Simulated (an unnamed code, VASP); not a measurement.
Two plane-wave programs on SiC

INCAR

```
SYSTEM = SiC
PREC = Accurate
ENCUT = 600
EDIFF = 1E-6
ISMEAR = -1
SIGMA = 0.08
LREAL = .False.
LASPH = .True.
NELM = 100
ALGO = Normal
ISIF = 3
LWAVE = .False.
LCHARG = .False.
GGA = PS
IBRION = 2
NSW = 60
EDIFFG = -0.005
```

File KPOINTS:

```
regular mesh
0
Gamma
  17 17 17
  0 0 0
```

POSCAR

```
SiC
1.0
    0.0000000000      2.1544346900      2.1544346900
    2.1544346900      0.0000000000      2.1544346900
    2.1544346900      2.1544346900      0.0000000000
Si C
1 1
Direct
    0.0000000000      0.0000000000      0.0000000000
    0.5000000000      0.5000000000      0.5000000000
```

Input for the unnamed code:

```yaml
crystal:
  lattice:
    - [0.0, 2.15443469, 2.15443469]
    - [2.15443469, 0.0, 2.15443469]
    - [2.15443469, 2.15443469, 0.0]
  atoms:
    - { symbol: Si, position: [0.0, 0.0, 0.0] }
    - { symbol: C, position: [0.5, 0.5, 0.5] }
kpoints:
  mp_grid: { grid: [17, 17, 17] }
scf:
  occupations: { method: fermi_dirac, width: 0.08 }
hamiltonian:
  xc: pbesol
  pseudopotentials: { kind: paw }
output:
  forces: true
  stress: true
  write_density: true
  write_potential: true
  elf: true
  volumetric_format: npy
relax:
  f_tol: 0.005
  max_steps: 40
  cell: {}
```

Alike in both runs: task relaxation of cell and atoms; functional PBEsol; k mesh 17 × 17 × 17; occupations fermi-dirac, width 0.08 eV; no spin polarisation.

|  | VASP | unnamed code |
| --- | --- | --- |
| version | VASP 6.6.1 | unnamed code |
| potentials or method | VASP PAW PBE potentials, release 64 (Si, C) | PAW with the unnamed code's default frozen-core files, scalar-relativistic |
| plane-wave cutoff (eV) | 600 | 420 |
| valence electrons in the cell | 8 | 8 |

VASP gave:

```
relaxed volume (Å³/atom)                                     : 8.22
relaxed cell length with the largest relative difference (Å) : 2.854
```

**Question.** Estimate the unnamed code's values.

**Answer.** Relaxed volume (Å³/atom): 8.21; relaxed cell length with the largest relative difference (Å): 2.852.

VASP's potentials were made for PBE, not for PBEsol.

Noted on VASP's run: the volume moved by over 15 %.

Run times:

|  | unnamed code | VASP |
| --- | --- | --- |
| wall time | 11 s | not given |
| run on | 1 thread | 1 core |
| processor | Intel Xeon Platinum 8488C (Sapphire Rapids) | AMD EPYC 7R13 (Zen 3) |
| launch command | `dft run input.yaml --threads 1 --pin off --max-ram 2048MiB --backend cpu --events-out ev --progress --plain --runs-dir out` | `mpirun -np 1 vasp_std > vasp.out` |

Each time is that of a single run on a host shared with other jobs, which can slow it. The unnamed code's time covers its whole relaxation, of 8 steps. The unnamed code was a development build. These times show the scale of the cost.
